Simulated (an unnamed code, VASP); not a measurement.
Zr3S2 in VASP and in the unnamed code

```
Zr S
1.0
     2.90254    1.67578    3.48777
    -2.90254    1.67578    3.48777
     0.00000   -3.35156    3.48777
Zr S
3 2
Direct
  0.83873 0.50000 0.16127
  0.50000 0.16127 0.83873
  0.16127 0.83873 0.50000
  0.66502 0.66502 0.66502
  0.33498 0.33498 0.33498
```

Alike in both runs: functional r2SCAN; k mesh 6 × 6 × 6; occupations fermi-dirac, width 0.05 eV; no spin polarisation; Hubbard terms Zr d U = 2.0 eV.

|  | VASP | unnamed code |
| --- | --- | --- |
| version | VASP 6.6.1 | unnamed code |
| potentials or method | VASP PAW PBE potentials, release 64 (Zr_sv, S) | unnamed-code PAW |
| plane-wave cutoff (eV) | 520 | 500 |
| valence electrons in the cell | 48 | 48 |
| task | single point | projected density of states |

```csv
,VASP,unnamed code,unnamed code less VASP
gap on the k mesh at the Fermi level (eV),none,none,-
pressure (GPa),2.7,1.4,-1.25
"traceless stress, the component that is largest in VASP (GPa)",0.90,0.93,+0.031
rms of the force components (eV/Å),0.041,0.050,+0.0090
```

VASP's potentials were made for PBE, not for r2SCAN. The programs project onto different local orbitals, so the same U acts differently, and such runs can settle in different states. Atom by atom the forces differ by 0.009 eV/Å (rms over components). A gap of «none» marks a metal or a gap that the smearing closes.

Run times:

|  | VASP | unnamed code |
| --- | --- | --- |
| wall time | not given | 37 s |
| run on | 1 core | 2 threads |
| processor | Intel Xeon 8259CL | Arm Neoverse V2 |
| launch command | `mpirun -np 1 vasp_std > vasp.out` | `dft run input.yaml --threads 2 --pin off --max-ram 5632MiB --backend cpu --events-out ev --progress --plain --runs-dir out` |

Each time is that of a single run on a shared host, so it is rough. A time includes anything else that the run computed. The unnamed code was a development build.
